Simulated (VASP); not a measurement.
A run of VASP 6.6.1 is set up as follows.

The input INCAR:

```
SYSTEM = CO
ALGO = Normal ; EDIFF = 1E-6
ENCUT = 600 ; GGA = PE
GGA_COMPAT = .FALSE. ; ISIF = 2
ISMEAR = 1 ; LASPH = .TRUE.
LCHARG = .FALSE. ; LREAL = .FALSE.
LWAVE = .FALSE. ; NBANDS = 18
NELM = 120 ; PREC = Accurate
SIGMA = 0.1
```

File KPOINTS:

```
k-points
0
G
  14 14 12
  0 0 0
```

POSCAR

```
CO
1.0
    3.1239086986      0.0000000000      0.0000000000
    0.0000000000      3.1239086986      0.0000000000
    0.0000000000      0.0000000000      3.7469469947
C O
2 2
Direct
    0.0000000000      0.5000000000      0.1932451086
    0.5000000000      0.0000000000      0.8067548914
    0.0000000000      0.0000000000      0.0000000000
    0.5000000000      0.5000000000      0.0000000000
```

Potentials or basis: VASP PAW PBE potentials, release 64 (C, O).

The run is started by

```sh
$ cat potpaw_PBE.64/C/POTCAR potpaw_PBE.64/O/POTCAR > POTCAR
$ mpirun -np 1 vasp_std > vasp.out
```

(1) Predict the band gap on the k mesh.

(2) Estimate the largest force.

(3) Estimate the pressure.

Results:

(1) zero (bands 10 and 11 overlap by 0.08 eV).

(2) 0.029 eV/Å.

(3) -0.3 GPa.

Time and hardware: the PBE single point behind this (4 atoms in its input) needed 3 min (wall time) on one MPI rank of Intel Xeon 8481C. The host was shared with other jobs, which can slow a run.
